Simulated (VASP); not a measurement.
# Zr3W (P-6m2) in VASP: single point with PBE

Aim: the single point of Zr3W with PBE.

Program: VASP 6.6.1. These are calculated values, not measurements. Logs are shortened: lines on timing, memory, paths and dates and some standing lists are left out, and cuts for length are marked.

**1. The cell of the first run**

Symmetry: P-6m2, No. 187, hexagonal system. Conventional cell: a = 3.255 Å, b = 3.255 Å, c = 9.421 Å, α = 90.00°, β = 90.00°, γ = 120.00°. Zr (site symmetry -6m2) has 12 Zr at 3.22 to 3.26 Å within 4.2 Å. Zr (site symmetry 3m) has 3 W at 2.82 Å and 9 Zr at 3.22 to 3.26 Å within 3.7 Å. W (site symmetry -6m2) has 6 Zr at 2.82 Å and 6 W at 3.26 Å within 3.7 Å.

The cell was generated, and may not be a known phase.

**2. Single point, PBE**

The input, INCAR:

```
  PREC = Accurate
  ENCUT = 500
  EDIFF = 1E-6
  ISMEAR = 0
  SIGMA = 0.2
  LREAL = F
  LASPH = T
  NELM = 120
  ALGO = Normal
  ISIF = 2
  LWAVE = F
  LCHARG = T
  GGA = PE
  LELF = T
  LVHAR = T
  NBANDS = 33
  GGA_COMPAT = F
```

The input, KPOINTS:

```
Automatic mesh
0
Gamma
  7 7 2
```

The input, POSCAR:

```
Zr3W
1.0
    3.2551313626      0.0000000030      0.0000000000
   -1.6275656839      2.8190264512      0.0000000000
    0.0000000000      0.0000000000      9.4213806542
Zr W
3 1
Direct
    0.0000000000      0.0000000000      0.5000000000
    0.6666666667      0.3333333333      0.2229119309
    0.6666666667      0.3333333333      0.7770880691
    0.0000000000      0.0000000000      0.0000000000
```

Potentials or basis: VASP PAW PBE potentials, release 64 (Zr_sv, W_sv).

Started as:

```bash
$ cat potpaw_PBE.64/Zr_sv/POTCAR potpaw_PBE.64/W_sv/POTCAR > POTCAR
$ mpirun -np 1 vasp_std > vasp.out
```

OUTCAR:

```text
PREC = Accurate
   ENCUT = 500
   EDIFF = 1E-6
   ISMEAR = 0
   LREAL = F
   LASPH = T
   NELM = 120
   ISIF = 2
   GGA = PE

 ion  position               nearest neighbor table
   1  0.000  0.000  0.500-   2 3.22   3 3.22   2 3.22   3 3.22   2 3.22   3 3.22
   2  0.667  0.333  0.223-   4 2.82   4 2.82   4 2.82   1 3.22   1 3.22   1 3.22
   3  0.667  0.333  0.777-   4 2.82   4 2.82   4 2.82   1 3.22   1 3.22   1 3.22
   4  0.000  0.000  0.000-   2 2.82   3 2.82   2 2.82   3 2.82   2 2.82   3 2.82

  LATTYP: Found a hexagonal cell.
 ALAT       =     3.2551313626
 C/A-ratio  =     2.8943165743

  Lattice vectors:

 A1 = (   3.2551313626,   0.0000000030,   0.0000000000)
 A2 = (  -1.6275656839,   2.8190264512,   0.0000000000)
 A3 = (   0.0000000000,   0.0000000000,   9.4213806542)

Analysis of symmetry for initial positions (statically):
=====================================================================
 Subroutine PRICEL returns:
 Original cell was already a primitive cell.

 Routine SETGRP: Setting up the symmetry group for a
 hexagonal supercell.

 Subroutine GETGRP returns: Found 12 space group operations
 (whereof 12 operations were pure point group operations)
 out of a pool of 24 trial point group operations.

The static configuration has the point symmetry D_3h.

Analysis of symmetry for dynamics (positions and initial velocities):
=====================================================================
 Subroutine PRICEL returns:
 Original cell was already a primitive cell.

 Routine SETGRP: Setting up the symmetry group for a
 hexagonal supercell.

 Subroutine GETGRP returns: Found 12 space group operations
 (whereof 12 operations were pure point group operations)
 out of a pool of 24 trial point group operations.

The dynamic configuration has the point symmetry D_3h.

 Subroutine INISYM returns: Found 12 space group operations
 (whereof 12 operations are pure point group operations),
 and found     1 'primitive' translations

----------------------------------------------------------------------------------------

                                     Primitive cell

  volume of cell :      86.4534
[... 78 lines left out ...]
   ISPIN  =      1    spin polarized calculation?
   LNONCOLLINEAR =      F non collinear calculations
   LSORBIT =      F    spin-orbit coupling
   LASPH  =      T    aspherical Exc in radial PAW
   ENCUT  =  500.0 eV  36.75 Ry    6.06 a.u.   5.93  5.93 17.18*2*pi/ulx,y,z
   NELM   =    120;   NELMIN=  2; NELMDL= -5     # of ELM steps
   EDIFF  = 0.1E-05   stopping-criterion for ELM
   LREAL  =      F    real-space projection
   EDIFFG = 0.1E-04   stopping-criterion for IOM
   NSW    =      0    number of steps for IOM
   IBRION =     -1    ionic relax: 0-MD 1-quasi-New 2-CG
   NFREE  =      0    steps in history (QN), initial steepest desc. (CG)
   ISIF   =      2    stress and relaxation
   ISYM   =      2    0-nonsym 1-usesym 2-fastsym
   POTIM  = 0.5000    time-step for ionic-motion
   TEBEG  =    0.0;   TEEND  =   0.0 temperature during run
   PSTRESS=    0.0 pullay stress
   NELECT =      50.0000    total number of electrons
   NUPDOWN=      -1.0000    fix difference up-down
   EMIN   =  10.00;   EMAX   =-10.00  energy-range for DOS
   EFERMI =   0.00;   METHOD = LEGACY
   ISMEAR =     0;   SIGMA  =   0.20  broadening in eV -4-tet -1-fermi 0-gaus
   EFERMI_NEDOS =   21; number of points for ismear=-14 and -15
   IALGO  =     38    algorithm
   IMIX   =      4    mixing-type and parameters
     AMIX     =   0.40;   BMIX     =  1.00
     AMIX_MAG =   1.60;   BMIX_MAG =  1.00
  volume/ion in A,a.u.               =      21.61       145.85
  Fermi-wavevector in a.u.,A,eV,Ry     =   1.363968  2.577525 25.312387  1.860408
  Thomas-Fermi vector in A             =   2.490324
   LORBIT       =      0    0 simple, 1 ext, 2 COOP (PROOUT), +10 PAW based schemes
   GGA     = PE    functional components
   LHFCALC =     F    Hartree Fock is set to
   AEXX    =    0.0000 exact exchange contribution
   IVDW    =     0    specifies the selected vdW correction
   LEPSILON=     F    determine dielectric tensor
   LRPA    =     F    only Hartree local field effects (RPA)
 non-spin polarized calculation
 Gauss-broadening in eV      SIGMA  =   0.20
  energy-cutoff  :      500.00
  volume of cell :       86.45
 maximum number of plane-waves:      2214
 NGX is ok and might be reduce to    24
   NGX = 11   NGY = 11   NGZ = 35

 number of electron      50.0000000 magnetization

 Free energy of the ion-electron system (eV)
  ---------------------------------------------------
  ext. energy  EPLUGINS =         0.00000000
  ---------------------------------------------------
  free energy    TOTEN  =       -37.36151773 eV

  energy without entropy =      -37.28103911  energy(sigma->0) =      -37.32127842

 E-fermi :   9.1240     XC(G=0): -11.5032

 val. band max:        9.1223952330   @ k =   0.2857   0.2857   0.5000
 cond. band min:       9.1267599150   @ k =   0.0000   0.0000   0.0000
 fundamental gap:      0.0043646820
 Fermi energy:         9.1239567144

 k-point     1 :       0.0000    0.0000    0.0000
  band No.  band energies     occupation
      1     -64.2659      2.00000
      2     -39.6459      2.00000
      3     -39.3146      2.00000
      4     -39.3035      2.00000
      5     -28.4388      2.00000
      6     -28.4388      2.00000
[... 565 lines left out ...]
     32      12.6681      0.00000
     33      12.8028      0.00000

------------------------ aborting loop because EDIFF is reached ----------------------------------------

  FORCE on cell =-STRESS in cart. coord.  units (eV):
  Direction    XX          YY          ZZ          XY          YZ          ZX
  --------------------------------------------------------------------------------------
  -------------------------------------------------------------------------------------
  Total        0.0615260      0.0615260      0.1310522     -0.0000000      0.0000000     -0.0000000
  in kB        1.1402152      1.1402152      2.4286930     -0.0000000      0.0000000     -0.0000000
  external PRESSURE =       1.5697078 kB  Pullay stress =       0.0000000 kB

 VOLUME and BASIS-vectors are now :
 -----------------------------------------------------------------------------
  energy-cutoff  :      500.00
  volume of cell :       86.45
      direct lattice vectors                 reciprocal lattice vectors
     3.255131363  0.000000003  0.000000000     0.307207264  0.177366197  0.000000000
    -1.627565684  2.819026451  0.000000000    -0.000000000  0.354732393  0.000000000
     0.000000000  0.000000000  9.421380654     0.000000000  0.000000000  0.106141556

 POSITION                                       TOTAL-FORCE (eV/Angst)
 -----------------------------------------------------------------------------------
      0.00000      0.00000      4.71069         0.000000     -0.000000     -0.000000
      1.62757      0.93968      2.10014        -0.000000      0.000000      0.005748
      1.62757      0.93968      7.32124        -0.000000      0.000000     -0.005748
      0.00000      0.00000      0.00000         0.000000     -0.000000     -0.000000
 -----------------------------------------------------------------------------------
    total drift:                               -0.000001      0.000000      0.000000

  FREE ENERGIE OF THE ION-ELECTRON SYSTEM (eV)
  ---------------------------------------------------
  free  energy   TOTEN  =       -37.3615177274 eV

  energy  without entropy=      -37.2810391107  energy(sigma->0) =      -37.32127842
```

Wall time 50 s (1 thread of Intel Xeon 8481C, shared host); peak memory 0.2 GiB.

Results:

* Free energy: -37.3615 eV
* Pressure: 0.2 GPa
* Largest force: 0.006 eV/Å
* Band gap on the k mesh: zero (bands 25 and 26 overlap by 0.20 eV)

Forces on the atoms (eV/Å):
```
Zr   0.000  0.000  0.000
Zr   0.000  0.000  0.006
Zr   0.000  0.000 -0.006
W    0.000  0.000  0.000
```

Caveat: spin-orbit coupling is left out, which moves the levels of the heavy elements.
